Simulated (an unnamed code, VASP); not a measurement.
## AgI in VASP and in the unnamed code

File POSCAR:

```
AgI
1.0
   -2.3347844074      2.3243249452      3.2907520921
    2.3347844074     -2.3243249452      3.2907520921
    2.3347844074      2.3243249452     -3.2907520921
Ag I
1 1
Direct
    0.2493810404      0.7493810404      0.5000000000
    0.0006189596      0.0006189596      0.0000000000
```

INCAR.step1

```
SYSTEM = AgI
ALGO = Normal ; EDIFF = 1E-5
ENCUT = 400 ; GGA = PE
GGA_COMPAT = .False. ; ISIF = 2
ISMEAR = 0 ; KPAR = 4
LASPH = .True. ; LCHARG = .False.
LREAL = .False. ; LWAVE = .True.
NBANDS = 16 ; NELM = 120
PREC = Accurate ; SIGMA = 0.01
```

INCAR.step2

```
SYSTEM = AgI
ALGO = Normal ; EDIFF = 1E-6
ENCUT = 400 ; GGA = PE
GGA_COMPAT = .False. ; HFSCREEN = 0.2079
ISIF = 2 ; ISMEAR = 0
ISTART = 1 ; KPAR = 4
LASPH = .True. ; LCHARG = .False.
LHFCALC = .True. ; LREAL = .False.
LWAVE = .False. ; NBANDS = 16
NELM = 120 ; PREC = Accurate
PRECFOCK = Normal ; SIGMA = 0.01
```

File KPOINTS:

```
k-points
0
Gamma
  6 6 6
  0 0 0
```

Input for the unnamed code:

```yaml
crystal:
  lattice:
    - [-2.3347844074, 2.3243249452, 3.2907520921]
    - [2.3347844074, -2.3243249452, 3.2907520921]
    - [2.3347844074, 2.3243249452, -3.2907520921]
  atoms:
    - { symbol: Ag, position: [0.2493810404, 0.7493810404, 0.5] }
    - { symbol: I, position: [0.0006189596, 0.0006189596, 0.0] }
kpoints:
  mp_grid: { grid: [6, 6, 6] }
  band_path:
    path:
      - [0.0, 0.0, 0.0]
      - [0.0, 0.0, 0.5]
      - [0.25, 0.25, 0.25]
      - [0.0, 0.5, 0.0]
      - [0.5, 0.5, -0.5]
      - [0.3747220851, 0.6252779149, -0.3747220851]
      - [-0.3747220851, 0.3747220851, 0.3747220851]
      - [-0.2494441703, 0.2494441703, 0.5]
      - [0.5, 0.5, -0.2494441703]
    npoints: 1
hamiltonian:
  xc: hse06
scf:
  occupations: { method: fixed }
  n_extra_bands: 4
output:
  forces: true
  stress: true
  eigenvalues: true
  write_density: true
  write_potential: true
  elf: true
  volumetric_format: npy
```

Change from the starting cell: uniaxial_x strain +0.5%.

Alike in both runs: task single point; functional HSE06; k mesh 6 × 6 × 6; no spin polarisation.

|  | VASP | unnamed code |
| --- | --- | --- |
| version | VASP 6.6.1 | unnamed code |
| potentials or method | VASP PAW PBE potentials, release 64 (Ag, I) | plane waves, PAW |
| plane-wave cutoff (eV) | 400 | 420 |
| occupations | gaussian, width 0.01 eV | fixed |
| valence electrons in the cell | 18 | 36 |

The unnamed code gave:

```
gap on the k mesh at the Fermi level (eV) : 2.50
pressure (GPa)                            : 0.4
```

Question: What did VASP give for the same quantities?

Answer: gap on the k mesh at the Fermi level (eV): 2.47; pressure (GPa): 0.2.

VASP's potentials hold 18 valence electrons a cell and the unnamed code's 36, so a difference there can come from the potentials and not from the codes. The unnamed code's warnings: stress exchange threshold loose, stress scf threshold loose.

Spin-orbit coupling is off throughout.

Time and hardware:

|  | VASP | unnamed code |
| --- | --- | --- |
| wall time | not given | 45 s |
| run on | 4 cores (one MPI rank each) | 4 threads |
| processor | Intel Xeon 6975P-C (Granite Rapids) | AMD EPYC 9R45 (Zen 5) |
| launch command | `mpirun -np 4 vasp_std > vasp.out` | `dft run input.yaml --threads 4 --pin off --max-ram 4608MiB --backend cpu --events-out ev --progress --plain --runs-dir out` |

Each time is that of a single run on a host shared with other jobs, which can slow it. A time includes anything else that the run computed. The unnamed code was a development build.
